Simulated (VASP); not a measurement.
Write the native input for VASP 6.6.1 that does the following.

```
Task                   : single point
Functional             : PBE
Dispersion             : D3(BJ)
Potentials or basis    : VASP PAW PBE potentials, release 64 (Cd, Te)
Cutoff                 : 400 eV
k mesh                 : 3 × 3 × 1
Occupations            : gaussian, width 0.05 eV
Spin                   : no spin polarisation
Dipole correction      : yes
Further INCAR settings : ALGO = Normal; EDIFF = 1e-06; NBANDS = 46; NELMDL = -8
```

The structure of CdTe lies in POSCAR:

```
CdTe
1.0
    9.3593983092      0.0000000000      0.0000000000
   -4.6796991546      8.1054766999      0.0000000000
    0.0000000000      0.0000000000     23.3709776790
Cd Te
4 4
Direct
    0.1364906995      0.3121203924      0.4368669433
    0.1294797981      0.8099313709      0.4443724739
    0.6358305665      0.3174425159      0.4453232573
    0.6373141597      0.8094276591      0.4451529294
    0.3037005072      0.1431153985      0.4126183644
    0.3037555738      0.6496473259      0.4140671314
    0.7984558646      0.1445948838      0.4167668626
    0.8016696473      0.6458020715      0.4840898887
```

These files were run (other wordings do the same):

INCAR

```
ALGO = Normal ; DIPOL = 0.5 0.5 0.437
EDIFF = 1E-6 ; ENCUT = 400
GGA = PE ; GGA_COMPAT = F
IDIPOL = 3 ; ISIF = 2
ISMEAR = 0 ; IVDW = 12
LASPH = T ; LCHARG = F
LDIPOL = T ; LREAL = F
LWAVE = F ; NBANDS = 46
NELM = 120 ; NELMDL = -8
PREC = Accurate ; SIGMA = 0.05
```

KPOINTS

```
k-points
0
Gamma
  3 3 1
```

Potentials or basis: VASP PAW PBE potentials, release 64 (Cd, Te).

Command:

```sh
$ cat potpaw_PBE.64/Cd/POTCAR potpaw_PBE.64/Te/POTCAR > POTCAR
$ mpirun -np 1 vasp_std > vasp.out
```

Results of the run:

The largest force is 0.034 eV/Å, the band gap on the k mesh is 1.54 eV and the dispersion energy per atom is -0.146 eV.

Caveat: spin-orbit coupling is left out, which moves the levels of the heavy elements.

Wall time 25 min on 1 thread of Intel Xeon 8259CL, on a shared host, peak memory 1.2 GiB.
